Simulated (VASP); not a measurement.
**Ru: single point with PBE**

Ru:

```
CELL_PARAMETERS angstrom
2.70580 0.00000 0.00000
-1.35290 2.34329 0.00000
0.00000 0.00000 4.28190
ATOMIC_POSITIONS crystal
Ru 0.33333 0.66667 0.25000
Ru 0.66667 0.33333 0.75000
```

| Quantity | Value |
| --- | --- |
| Program | VASP 6.6.1 |
| Task | single point |
| Functional | PBE |
| Potentials or basis | VASP PAW PBE potentials, release 64 (Ru_pv) |
| Cutoff | 520 eV |
| k mesh | 9 × 9 × 4 |
| Occupations | gaussian, width 0.1 eV |
| Spin | no spin polarisation |
| Dipole correction | no |
| Further INCAR settings | ALGO = Normal; EDIFF = 1e-06; NBANDS = 21 |

| Property | Result |
| --- | --- |
| Pressure | 4.6 GPa |
| Band gap on the k mesh | zero (bands 14 and 15 overlap by 3.04 eV) |

Stress tensor (GPa, compression positive):
```
5.41 0.00 0.00
0.00 5.41 0.00
0.00 0.00 2.93
```

Levels at points of the mesh, in eV from the Fermi level:
```tsv
k point	band 10	band 11	band 12	band 13	band 14	band 15	band 16	band 17	band 18	band 19
(0.00, 0.00, 0.00)	-2.77	-2.60	-2.08	-2.08	-1.57	-1.57	1.00	1.00	1.12	10.11
(0.00, 0.00, 0.50)	-2.93	-2.93	-2.93	-2.89	-2.89	0.37	0.37	0.37	0.37	10.24
```

Wall time 12 s on 1 thread of Intel(R) Xeon(R) Platinum 8488C (Sapphire Rapids) (shared host), peak memory 0.14 GiB.

Caveat: the k points lie up to 0.37 Å⁻¹ apart, too coarse for converged energies and pressures of a metal.
